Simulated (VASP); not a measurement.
Input of a VASP 6.6.1 run:

File INCAR:

```
SYSTEM = MgZr2O3
  PREC = Accurate
  ENCUT = 600
  EDIFF = 1E-6
  ISMEAR = 0
  SIGMA = 0.15
  LREAL = .FALSE.
  LASPH = .TRUE.
  NELM = 120
  ALGO = Normal
  ISIF = 2
  LWAVE = .FALSE.
  LCHARG = .FALSE.
  GGA = PE
  NBANDS = 31
  GGA_COMPAT = .FALSE.
```

File KPOINTS:

```
regular mesh
0
G
  4 4 2
  0 0 0
```

Contents of POSCAR:

```
MgZr2O3
1.0
    3.5851552949      0.0000000000      0.0000000000
   -1.7925776474      3.1048355619      0.0000000000
    0.0000000000      0.0000000000      7.8698518631
Mg Zr O
1 2 3
Direct
    0.0000000000      0.0000000000      0.0000000000
    0.3333333333      0.6666666667      0.3452576465
    0.3333333333      0.6666666667      0.6547423535
    0.0000000000      0.0000000000      0.5000000000
    0.6666666667      0.3333333333      0.0000000000
    0.6666666667      0.3333333333      0.5000000000
```

Potentials or basis: VASP PAW PBE potentials, release 64 (Mg, Zr_sv, O).

Launch:

```sh
$ cat potpaw_PBE.64/Mg/POTCAR potpaw_PBE.64/Zr_sv/POTCAR potpaw_PBE.64/O/POTCAR > POTCAR
$ mpirun -np 1 vasp_std > vasp.out
```

Question: What does it give for the band gap on the k mesh?

Answer: 0.15 eV (least direct gap 0.32 eV).

Question: What does it give for the pressure?

Answer: 0.5 GPa.

Question: What does it give for the largest force?

Answer: 0.105 eV/Å.

Forces on the atoms (eV/Å):
```
Mg   0.000  0.000  0.000
Zr   0.000  0.000 -0.105
Zr   0.000  0.000  0.105
O    0.000  0.000  0.000
O    0.000  0.000  0.000
O    0.000  0.000  0.000
```

Caveat: the k points lie up to 0.51 Å⁻¹ apart. A k mesh can miss the band edges.

The PBE single point behind this (6 atoms in its input) took 31 s (wall time) on one MPI rank of Intel Xeon 8481C. The host was shared with other jobs, which can slow a run.
